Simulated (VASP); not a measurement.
# BaAlGeH (P3m1) in VASP: further runs

The runs below take BaAlGeH through single point, with LDA.

All numbers are computed with VASP 6.6.1; they aren't measurements. Logs are shortened: lines on timing, memory, paths and dates and some standing lists are left out, and cuts for length are marked.

## Step 1: The cell of the first run

It takes space group P3m1 (No. 156, trigonal). Conventional cell: a = 4.680 Å, b = 4.680 Å, c = 4.495 Å, α = 90.00°, β = 90.00°, γ = 120.00°. Ba (site symmetry 3m) has 3 H at 2.76 Å and 3 Ge at 3.39 Å and 3 Al at 3.40 Å within 3.6 Å. Within 2.0 Å of Al (site symmetry 3m) lie 1 H at 1.49 Å. Ge (site symmetry 3m) has 3 Al at 2.73 Å and 3 H at 3.28 Å and 3 Ba at 3.39 Å within 3.6 Å. H (site symmetry 3m) has 1 Al at 1.49 Å within 2.0 Å.

## Step 2: Single point, LDA

File INCAR:

```
PREC = Accurate
ENCUT = 520
EDIFF = 1E-7
ISMEAR = 0
SIGMA = 0.05
LREAL = F
LASPH = T
NELM = 100
ALGO = Normal
ISIF = 2
LWAVE = F
LCHARG = F
NBANDS = 22
```

File KPOINTS:

```
Automatic mesh
0
Gamma
  9 9 6
```

File POSCAR:

```
BaAlGeH
1.0
    4.6803361625      0.0000000000      0.0000000000
   -2.3401680813      4.0532900150      0.0000000000
    0.0000000000      0.0000000000      4.4950642437
Ba Al Ge H
1 1 1 1
Direct
    0.0000000000      0.0000000000      0.0000000000
    0.6666666667      0.3333333333      0.5395000000
    0.3333333333      0.6666666667      0.4551000000
    0.6666666667      0.3333333333      0.8703000000
```

Potentials or basis: VASP PAW LDA potentials, release 64 (Ba_sv, Al, Ge_d, H).

Run with:

```console
$ cat potpaw_LDA.64/Ba_sv/POTCAR potpaw_LDA.64/Al/POTCAR potpaw_LDA.64/Ge_d/POTCAR potpaw_LDA.64/H/POTCAR > POTCAR
$ mpirun -np 1 vasp_std > vasp.out
```

OUTCAR:

```text
PREC = Accurate
   ENCUT = 520
   EDIFF = 1E-7
   ISMEAR = 0
   LREAL = F
   LASPH = T
   NELM = 100
   ISIF = 2

 ion  position               nearest neighbor table
   1  0.000  0.000  0.000-   4 2.76   4 2.76   4 2.76   3 3.39   3 3.39   3 3.39   2 3.40   2 3.40
                             2 3.40   2 3.63   2 3.63   2 3.63   3 3.65   3 3.65   3 3.65
   2  0.667  0.333  0.539-   4 1.49   3 2.73   3 2.73   3 2.73   1 3.40   1 3.40   1 3.40   1 3.63
                             1 3.63   1 3.63
   3  0.333  0.667  0.455-   2 2.73   2 2.73   2 2.73   1 3.39   1 3.39   1 3.39   1 3.65   1 3.65
                             1 3.65
   4  0.667  0.333  0.870-   2 1.49   1 2.76   1 2.76   1 2.76

  LATTYP: Found a hexagonal cell.
 ALAT       =     4.6803361625
 C/A-ratio  =     0.9604148265

  Lattice vectors:

 A1 = (   4.6803361625,   0.0000000000,   0.0000000000)
 A2 = (  -2.3401680813,   4.0532900150,   0.0000000000)
 A3 = (   0.0000000000,   0.0000000000,   4.4950642437)

Analysis of symmetry for initial positions (statically):
=====================================================================
 Subroutine PRICEL returns:
 Original cell was already a primitive cell.

 Routine SETGRP: Setting up the symmetry group for a
 hexagonal supercell.

 Subroutine GETGRP returns: Found  6 space group operations
 (whereof  6 operations were pure point group operations)
 out of a pool of 24 trial point group operations.

The static configuration has the point symmetry C_3v.

Analysis of symmetry for dynamics (positions and initial velocities):
=====================================================================
 Subroutine PRICEL returns:
 Original cell was already a primitive cell.

 Routine SETGRP: Setting up the symmetry group for a
 hexagonal supercell.

 Subroutine GETGRP returns: Found  6 space group operations
 (whereof  6 operations were pure point group operations)
 out of a pool of 24 trial point group operations.

The dynamic configuration has the point symmetry C_3v.

 Subroutine INISYM returns: Found  6 space group operations
 (whereof  6 operations are pure point group operations),
 and found     1 'primitive' translations

----------------------------------------------------------------------------------------

                                     Primitive cell

  volume of cell :      85.2748

  direct lattice vectors                    reciprocal lattice vectors
     4.680336162  0.000000000  0.000000000     0.213659867  0.123356581  0.000000000
    -2.340168081  4.053290015  0.000000000     0.000000000  0.246713163  0.000000000
     0.000000000  0.000000000  4.495064244     0.000000000  0.000000000  0.222466231

  length of vectors
     4.680336162  4.680336163  4.495064244     0.246713163  0.246713163  0.222466231

  position of ions in fractional coordinates (direct lattice)
     0.000000000  0.000000000  0.000000000
     0.666666667  0.333333333  0.539500000
     0.333333333  0.666666667  0.455100000
     0.666666667  0.333333333  0.870300000

  ion indices of the primitive-cell ions
   primitive index   ion index
                 1           1
                 2           2
                 3           3
                 4           4

----------------------------------------------------------------------------------------

 KPOINTS: Automatic mesh

Automatic generation of k-mesh.
 Grid dimensions read from file:
 generate k-points for:    9    9    6

 Generating k-lattice:

  Cartesian coordinates                     Fractional coordinates (reciprocal lattice)
     0.023739985  0.013706287  0.000000000     0.111111111  0.000000000  0.000000000
     0.000000000  0.027412574  0.000000000     0.000000000  0.111111111  0.000000000
     0.000000000  0.000000000  0.037077705     0.000000000  0.000000000  0.166666667

  Length of vectors
     0.027412574  0.027412574  0.037077705

  Shift w.r.t. Gamma in fractional coordinates (k-lattice)
     0.000000000  0.000000000  0.000000000

 Subroutine IBZKPT returns following result:
 ===========================================

 Found     62 irreducible k-points:

 Following reciprocal coordinates:
            Coordinates               Weight
  0.000000  0.000000  0.000000      1.000000
  0.111111 -0.000000  0.000000      6.000000
  0.222222  0.000000  0.000000      6.000000
  0.333333  0.000000  0.000000      6.000000
  0.444444  0.000000  0.000000      6.000000
  0.111111  0.111111  0.000000      6.000000
[... 16 lines left out ...]
  0.222222  0.111111  0.166667     12.000000
 -0.111111  0.333333  0.166667     12.000000
 [... further k-points ...]
   k-points           NKPTS =     62   k-points in BZ     NKDIM =     62   number of bands    NBANDS=     22
   number of dos      NEDOS =    301   number of ions     NIONS =      4
   total plane-waves  NPLWV =  46656
   dimension x,y,z NGX =    36 NGY =   36 NGZ =   36
   dimension x,y,z NGXF=    72 NGYF=   72 NGZF=   72
[... 76 lines left out ...]
      6     -20.1668      2.00000
[... 14 lines left out ...]
     21       8.6379      0.00000
     22       8.6599      0.00000

 k-point     2 :       0.1111   -0.0000    0.0000
  band No.  band energies     occupation
      1     -23.7385      2.00000
      2     -20.2295      2.00000
      3     -20.2294      2.00000
      4     -20.1805      2.00000
      5     -20.1804      2.00000
      6     -20.1667      2.00000
[... 14 lines left out ...]
     21       8.5009      0.00000
     22       8.9399      0.00000

 k-point     3 :       0.2222    0.0000    0.0000
  band No.  band energies     occupation
      1     -23.7322      2.00000
      2     -20.2293      2.00000
      3     -20.2290      2.00000
      4     -20.1806      2.00000
      5     -20.1805      2.00000
      6     -20.1664      2.00000
[... 14 lines left out ...]
     21       8.9280      0.00000
     22       9.7461      0.00000

 k-point     4 :       0.3333    0.0000    0.0000
  band No.  band energies     occupation
      1     -23.7251      2.00000
      2     -20.2292      2.00000
      3     -20.2285      2.00000
      4     -20.1808      2.00000
      5     -20.1805      2.00000
      6     -20.1661      2.00000
[... 14 lines left out ...]
     21       9.7628      0.00000
     22      10.1145      0.00000

 k-point     5 :       0.4444    0.0000    0.0000
  band No.  band energies     occupation
      1     -23.7205      2.00000
      2     -20.2291      2.00000
      3     -20.2282      2.00000
      4     -20.1810      2.00000
      5     -20.1805      2.00000
      6     -20.1660      2.00000
[... 14 lines left out ...]
     21       9.9706      0.00000
     22      11.1876      0.00000

 k-point     6 :       0.1111    0.1111    0.0000
  band No.  band energies     occupation
      1     -23.7341      2.00000
      2     -20.2294      2.00000
      3     -20.2291      2.00000
      4     -20.1806      2.00000
      5     -20.1805      2.00000
      6     -20.1665      2.00000
[... 14 lines left out ...]
     21       8.7387      0.00000
     22       8.9064      0.00000

 k-point     7 :       0.2222    0.1111    0.0000
  band No.  band energies     occupation
      1     -23.7275      2.00000
      2     -20.2292      2.00000
      3     -20.2287      2.00000
      4     -20.1807      2.00000
      5     -20.1805      2.00000
      6     -20.1662      2.00000
[... 324 lines left out ...]
      6     -20.1657      2.00000
[... 14 lines left out ...]
     21       9.8318      0.00000
     22      11.4698      0.00000

 k-point    21 :       0.0000    0.4444    0.1667
  band No.  band energies     occupation
      1     -23.7166      2.00000
      2     -20.2292      2.00000
      3     -20.2282      2.00000
      4     -20.1807      2.00000
      5     -20.1807      2.00000
      6     -20.1657      2.00000
[... 14 lines left out ...]
     21      10.1558      0.00000
     22      10.5278      0.00000

 k-point    22 :       0.1111    0.1111    0.1667
  band No.  band energies     occupation
      1     -23.7299      2.00000
      2     -20.2294      2.00000
      3     -20.2291      2.00000
      4     -20.1806      2.00000
      5     -20.1806      2.00000
      6     -20.1662      2.00000
[... 14 lines left out ...]
     21       8.6829      0.00000
     22       9.5152      0.00000

 k-point    23 :       0.2222    0.1111    0.1667
  band No.  band energies     occupation
      1     -23.7234      2.00000
      2     -20.2293      2.00000
      3     -20.2287      2.00000
      4     -20.1807      2.00000
      5     -20.1806      2.00000
      6     -20.1659      2.00000
[... 14 lines left out ...]
     21       9.5006      0.00000
     22       9.9832      0.00000

 k-point    24 :      -0.1111    0.3333    0.1667
  band No.  band energies     occupation
      1     -23.7234      2.00000
      2     -20.2293      2.00000
      3     -20.2287      2.00000
      4     -20.1807      2.00000
      5     -20.1806      2.00000
      6     -20.1659      2.00000
[... 14 lines left out ...]
     21       9.1306      0.00000
     22      10.0189      0.00000

 [... further k-points ...]
[... 5 lines left out ...]
  --------------------------------------------------------------------------------------
  -------------------------------------------------------------------------------------
  Total       -4.3938003     -4.3938003      5.0149218      0.0000000      0.0000000      0.0000000
  in kB      -82.5525075    -82.5525075     94.2223913      0.0000000      0.0000000      0.0000000
  external PRESSURE =     -23.6275412 kB  Pullay stress =       0.0000000 kB

 VOLUME and BASIS-vectors are now :
 -----------------------------------------------------------------------------
  energy-cutoff  :      520.00
  volume of cell :       85.27
      direct lattice vectors                 reciprocal lattice vectors
     4.680336162  0.000000000  0.000000000     0.213659867  0.123356581  0.000000000
    -2.340168081  4.053290015  0.000000000     0.000000000  0.246713163  0.000000000
     0.000000000  0.000000000  4.495064244     0.000000000  0.000000000  0.222466231

 POSITION                                       TOTAL-FORCE (eV/Angst)
 -----------------------------------------------------------------------------------
      0.00000      0.00000      0.00000         0.000000     -0.000000      0.097677
      2.34017      1.35110      2.42509         0.000000     -0.000000     -2.684847
     -0.00000      2.70219      2.04570        -0.000000     -0.000000     -0.028848
      2.34017      1.35110      3.91205         0.000000      0.000000      2.616019
 -----------------------------------------------------------------------------------
    total drift:                               -0.000000     -0.000000     -0.001368

  FREE ENERGIE OF THE ION-ELECTRON SYSTEM (eV)
  ---------------------------------------------------
  free  energy   TOTEN  =       -16.7021637023 eV

  energy  without entropy=      -16.7021626586  energy(sigma->0) =      -16.70216318
```

Wall time 1.7 min (1 thread of AMD EPYC 9R45 (Zen 5), shared host); peak memory 0.23 GiB.

What came out:

- Free energy: -16.7022 eV
- Pressure: -2.4 GPa
- Largest force: 2.685 eV/Å
- Band gap on the k mesh: 0.24 eV, indirect (least direct gap 0.43 eV)

Forces in eV/Å, atoms in the order of the input:
```
Ba   0.000  0.000  0.098
Al   0.000  0.000 -2.685
Ge   0.000  0.000 -0.029
H    0.000  0.000  2.616
```

Caveat: spin-orbit coupling is left out, which moves the levels of the heavy elements; forces of over 1 eV/Å act on the atoms, so gaps and moduli don't describe the material at rest. A k mesh can miss the band edges.

## Step 3: Single point, LDA

File INCAR:

```
SYSTEM = BaAlGeH
ALGO     = Normal         ! electronic algorithm
EDIFF    = 1E-6           ! SCF threshold, eV
ENCUT    = 520            ! plane-wave cutoff, eV
GGA      = CA             ! functional
ISIF     = 2              ! what is computed and relaxed
ISMEAR   = 0              ! smearing method
LASPH    = .TRUE.         ! aspherical terms in the spheres
LCHARG   = .TRUE.         ! write CHGCAR
LELF     = .TRUE.         ! ELF
LREAL    = .FALSE.        ! projectors in reciprocal space
LVHAR    = .TRUE.       
LWAVE    = .FALSE.        ! write WAVECAR
NBANDS   = 22             ! bands
NELM     = 100            ! most SCF steps
PREC     = Accurate       ! precision mode
SIGMA    = 0.05           ! smearing width, eV
```

File KPOINTS:

```
k-points
0
G
  9 9 6
  0 0 0
```

File POSCAR:

```
BaAlGeH
1.0
    4.4672929575      0.0000000000      0.0000000000
   -2.2336464788      3.8687891873      0.0000000000
    0.0000000000      0.0000000000      4.9340225495
Ba Al Ge H
1 1 1 1
Direct
    0.0000000000      0.0000000000      0.0000000000
    0.6666666667      0.3333333333      0.5395000000
    0.3333333333      0.6666666667      0.4551000000
    0.6666666667      0.3333333333      0.8703000000
```

Potentials or basis: VASP PAW LDA potentials, release 64 (Ba_sv, Al, Ge_d, H).

Run with:

```console
$ cat potpaw_LDA.64/Ba_sv/POTCAR potpaw_LDA.64/Al/POTCAR potpaw_LDA.64/Ge_d/POTCAR potpaw_LDA.64/H/POTCAR > POTCAR
$ mpirun -np 1 vasp_std > vasp.out
```

Run time: 1.9 min. Hardware: 1 thread of AMD EPYC 9R45 (Zen 5), shared host; peak memory 0.25 GiB.

Results (log left out):

* Free energy: -17.3045 eV
* Pressure: -2.8 GPa
* Largest force: 0.741 eV/Å
* Band gap on the k mesh: 0.65 eV, indirect (least direct gap 0.95 eV)

Forces on the atoms (eV/Å):
```
Ba   0.000  0.000  0.036
Al   0.000  0.000 -0.741
Ge   0.000  0.000 -0.035
H    0.000  0.000  0.740
```

Stress tensor (GPa, compression positive):
```
-4.98  0.00  0.00
 0.00 -4.98  0.00
 0.00  0.00  1.66
```

Levels at points of the mesh, in eV from the valence-band top:
```tsv
k point	band 12	band 13	band 14	band 15	band 16	band 17
(0.00, 0.00, 0.00)	-0.69	-0.69	-0.41	0.73	3.21	3.21
(0.00, 0.00, 0.50)	-0.20	-0.20	-0.05	1.09	1.58	1.58
```

Caveat: spin-orbit coupling is left out, which moves the levels of the heavy elements. A k mesh can miss the band edges.

## Step 4: Single point, LDA

File INCAR:

```
ALGO = Normal
EDIFF = 1E-6
ENCUT = 520
ISIF = 2
ISMEAR = 0
LASPH = True
LCHARG = False
LREAL = False
LWAVE = False
NBANDS = 22
NELM = 100
PREC = Accurate
SIGMA = 0.05
```

File KPOINTS:

```
k-points
0
Gamma
  9 9 6
```

File POSCAR:

```
BaAlGeH
1.0
    4.2089730770      0.0000000000      0.0000000000
   -2.1044865385      3.6450776085      0.0000000000
    0.0000000000      0.0000000000      5.5582452031
Ba Al Ge H
1 1 1 1
Direct
    0.0000000000      0.0000000000      0.0000000000
    0.6666666667      0.3333333333      0.5395000000
    0.3333333333      0.6666666667      0.4551000000
    0.6666666667      0.3333333333      0.8703000000
```

Run with:

```console
$ cat potpaw_LDA.64/Ba_sv/POTCAR potpaw_LDA.64/Al/POTCAR potpaw_LDA.64/Ge_d/POTCAR potpaw_LDA.64/H/POTCAR > POTCAR
$ mpirun -np 1 vasp_std > vasp.out
```

Wall time 78 s (1 thread of AMD EPYC 9R45 (Zen 5), shared host); peak memory 0.23 GiB.

Results (log left out):

| Item | Value |
| --- | --- |
| Free energy | -17.2896 eV |
| Pressure | -1.0 GPa |
| Largest force | 0.287 eV/Å |
| Band gap on the k mesh | 0.60 eV, indirect (least direct gap 1.33 eV) |

Forces on the atoms (eV/Å):
```
Ba   0.000  0.000  0.004
Al   0.000  0.000  0.287
Ge   0.000  0.000 -0.020
H    0.000  0.000 -0.271
```

Stress tensor (GPa, compression positive):
```
 1.37  0.00  0.00
 0.00  1.37  0.00
 0.00  0.00 -5.72
```

Levels at points of the mesh, in eV from the valence-band top:
```tsv
k point	band 10	band 11	band 12	band 13	band 14	band 15	band 16	band 17	band 18	band 19
(0.00, 0.00, 0.00)	-9.62	-4.45	-1.38	-0.30	-0.30	1.41	3.08	3.08	4.09	4.09
(0.00, 0.00, 0.50)	-8.95	-5.39	-0.43	0.00	0.00	1.33	2.02	2.02	2.64	2.65
```

Caveat: spin-orbit coupling is left out, which moves the levels of the heavy elements. A k mesh can miss the band edges.

## Step 5: Single point, LDA

File INCAR:

```
SYSTEM = BaAlGeH
PREC = Accurate
ENCUT = 520
EDIFF = 1E-7
ISMEAR = 0
SIGMA = 0.05
LREAL = .FALSE.
LASPH = .TRUE.
NELM = 100
ALGO = Normal
ISIF = 2
LWAVE = .FALSE.
LCHARG = .TRUE.
LELF = .TRUE.
LVHAR = .TRUE.
NBANDS = 22
```

File KPOINTS:

```
Automatic mesh
0
G
  9 9 6
  0 0 0
```

File POSCAR:

```
BaAlGeH
1.0
    3.9810037992      0.0000000000      0.0000000000
   -1.9905018996      3.4476504227      0.0000000000
    0.0000000000      0.0000000000      6.2130494941
Ba Al Ge H
1 1 1 1
Direct
    0.0000000000      0.0000000000      0.0000000000
    0.6666666667      0.3333333333      0.5395000000
    0.3333333333      0.6666666667      0.4551000000
    0.6666666667      0.3333333333      0.8703000000
```

Run with:

```console
$ cat potpaw_LDA.64/Ba_sv/POTCAR potpaw_LDA.64/Al/POTCAR potpaw_LDA.64/Ge_d/POTCAR potpaw_LDA.64/H/POTCAR > POTCAR
$ mpirun -np 1 vasp_std > vasp.out
```

Run time: 1.7 min. Hardware: 1 thread of AMD EPYC 9R45 (Zen 5), shared host; peak memory 0.23 GiB.

It converged, with:

```yaml
Free_energy: -16.4805 eV
Pressure: 3.1 GPa
Largest_force: 0.497 eV/Å
Band_gap_on_the_k_mesh: zero (band 14 reaches 4.34 eV, above the bottom of band 15 at 4.25 eV)
```

Forces on the atoms (eV/Å):
```
Ba   0.000  0.000  0.108
Al   0.000  0.000  0.497
Ge   0.000  0.000 -0.180
H    0.000  0.000 -0.425
```

Stress tensor (GPa, compression positive):
```
  9.78   0.00   0.00
  0.00   9.78   0.00
  0.00   0.00 -10.30
```

Levels at points of the mesh, in eV from the Fermi level:
| k point | band 11 | band 12 | band 13 | band 14 | band 15 | band 16 | band 17 | band 18 |
| --- | --- | --- | --- | --- | --- | --- | --- | --- |
| (0.00, 0.00, 0.00) | -5.04 | -2.56 | -0.12 | -0.12 | 1.65 | 2.14 | 2.14 | 3.29 |
| (0.00, 0.00, 0.50) | -5.84 | -1.82 | 0.08 | 0.08 | 0.82 | 1.62 | 1.62 | 2.98 |

Caveat: spin-orbit coupling is left out, which moves the levels of the heavy elements.

## Step 6: Overview

| cell | gap on the mesh (eV) | pressure (GPa) | largest force (eV/Å) |
| --- | --- | --- | --- |
| a = 4.680, b = 4.680, c = 4.495 Å, angles 90.0, 90.0, 120.0°, 4 atoms | 0.24 | -2.4 | 2.68 |
| a = 4.467, b = 4.467, c = 4.934 Å, angles 90.0, 90.0, 120.0°, 4 atoms | 0.65 | -2.8 | 0.74 |
| a = 4.209, b = 4.209, c = 5.558 Å, angles 90.0, 90.0, 120.0°, 4 atoms | 0.60 | -1.0 | 0.29 |
| a = 3.981, b = 3.981, c = 6.213 Å, angles 90.0, 90.0, 120.0°, 4 atoms | none | 3.1 | 0.50 |

Alike in all rows: task single point; level LDA; potentials or basis VASP PAW LDA potentials, release 64 (Ba_sv, Al, Ge_d, H); no spin polarisation; k mesh 9 × 9 × 6; cutoff (eV) 520; smearing gaussian 0.05 eV.

Caveats: spin-orbit coupling is left out, which moves the levels of the heavy elements; forces of over 1 eV/Å act on the atoms, so gaps and moduli don't describe the material at rest (some runs).

Absolute energies hang on the potentials; compare differences alone.
